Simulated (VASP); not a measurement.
A run of VASP 6.6.1 is set up as follows.

Contents of POSCAR:

```
GaP
1.0
   -0.0138904141      2.7061331874      2.7312279055
    2.7061331874     -0.0138904141      2.7312279055
    2.6922427733      2.6922427733      0.0000000000
Ga P
1 1
Direct
   -0.0007490349     -0.0007490349      0.0007490349
    0.2507490349      0.2507490349      0.2492509651
```

Contents of INCAR.step1:

```
PREC     = Accurate       # precision mode
ENCUT    = 500            # plane-wave cutoff, eV
EDIFF    = 1E-8           # SCF threshold, eV
ISMEAR   = 0              # smearing method
SIGMA    = 0.01           # smearing width, eV
LREAL    = False          # projectors in reciprocal space
LASPH    = True           # aspherical terms in the spheres
NELM     = 80             # most SCF steps
ALGO     = Normal         # electronic algorithm
LWAVE    = True           # write WAVECAR
LCHARG   = False          # write CHGCAR
GGA      = PS             # functional
```

File INCAR.step2:

```
PREC     = Accurate       # precision mode
ENCUT    = 500            # plane-wave cutoff, eV
EDIFF    = 1E-8           # SCF threshold, eV
ISMEAR   = 0              # smearing method
SIGMA    = 0.01           # smearing width, eV
LREAL    = False          # projectors in reciprocal space
LASPH    = True           # aspherical terms in the spheres
NELM     = 1              # most SCF steps
ALGO     = Exact          # electronic algorithm
LWAVE    = True           # write WAVECAR
LCHARG   = False          # write CHGCAR
GGA      = PS             # functional
NBANDS   = 99             # bands
LOPTICS  = True           # frequency-dependent dielectric function
ISTART   = 1
```

File INCAR.step3:

```
PREC     = Accurate       # precision mode
ENCUT    = 500            # plane-wave cutoff, eV
EDIFF    = 1E-8           # SCF threshold, eV
ISMEAR   = 0              # smearing method
SIGMA    = 0.01           # smearing width, eV
LREAL    = False          # projectors in reciprocal space
LASPH    = True           # aspherical terms in the spheres
ALGO     = EVGW0          # electronic algorithm
LWAVE    = False          # write WAVECAR
LCHARG   = False          # write CHGCAR
GGA      = PS             # functional
NELMGW   = 1            
NBANDS   = 99             # bands
ENCUTGW  = 100.0          # cutoff of the response function
NOMEGA   = 48             # frequency points
PRECFOCK = Fast         
ISTART   = 1            
NBANDSGW = 17
```

KPOINTS

```
regular mesh
0
Gamma
  4 4 4
```

Potentials or basis: VASP PAW PBE potentials, release 64 (Ga_d_GW, P_GW).

The run is started by

```bash
$ cat potpaw_PBE.64/Ga_d_GW/POTCAR potpaw_PBE.64/P_GW/POTCAR > POTCAR
$ cp INCAR.step1 INCAR
$ mpirun -np 1 vasp_std > vasp.out
$ cp INCAR.step2 INCAR
$ mpirun -np 1 vasp_std > vasp.out
$ cp INCAR.step3 INCAR
$ mpirun -np 1 vasp_std > vasp.out
```

(1) Predict the quasiparticle gap.

(2) Predict the least direct quasiparticle gap.

(3) Estimate the least direct gap of the starting levels on the mesh.

Answers

(1) 1.91 eV.

(2) 2.73 eV.

(3) 1.77 eV.

Caveat: the k points lie up to 0.50 Å⁻¹ apart; bands, screening cutoff and mesh are small and nothing is extrapolated, so the quasiparticle values aren't converged.

Time and hardware: the VASP run behind this (2 atoms in its input) took 5 min of wall time on one MPI rank of Intel Xeon Platinum 8259CL (Skylake/Cascade Lake). The host was shared with other jobs.
